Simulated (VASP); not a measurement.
La: single point with RPBE

Crystal: La.

```
CELL_PARAMETERS angstrom
3.73147 0.00000 0.00000
-1.86574 3.23155 0.00000
0.00000 0.00000 11.98843
ATOMIC_POSITIONS crystal
La 0.00000 0.00000 0.00000
La 0.00000 0.00000 0.50000
La 0.33333 0.66667 0.75000
La 0.66667 0.33333 0.25000
```

```yaml
Program: VASP 6.6.1
Task: single point
Functional: RPBE
Potentials_or_basis: VASP PAW PBE potentials, release 64 (La)
Cutoff: 520 eV
k_mesh: 13 × 13 × 4
Occupations: fermi-dirac, width 0.1 eV
Spin: no spin polarisation
Dipole_correction: no
Further_INCAR_settings: ALGO = Normal; EDIFF = 1e-06; NBANDS = 30
```

| Quantity | Value |
| --- | --- |
| Pressure | 2.2 GPa |
| Band gap on the k mesh | zero (bands 22 and 23 overlap by 1.13 eV) |

Levels at points of the mesh, in eV from the Fermi level:
```
           k point  band 18  band 19  band 20  band 21  band 22  band 23  band 24  band 25  band 26  band 27
(0.00, 0.00, 0.00)    -1.83    -1.82    -1.77     0.52     0.66     1.26     1.27     1.30     1.32     1.35
(0.00, 0.00, 0.50)    -2.68    -1.68    -1.68     0.80     0.80     1.28     1.28     1.33     1.33     1.34
```

Wall time 3.8 min on 1 thread of Intel(R) Xeon(R) 6975P-C (Granite Rapids), with other jobs on the host, peak memory 0.39 GiB.

Caveat: the PAW data sets were made with another functional, which shifts forces and pressure a little; spin-orbit coupling is left out, which moves the levels of the heavy elements.
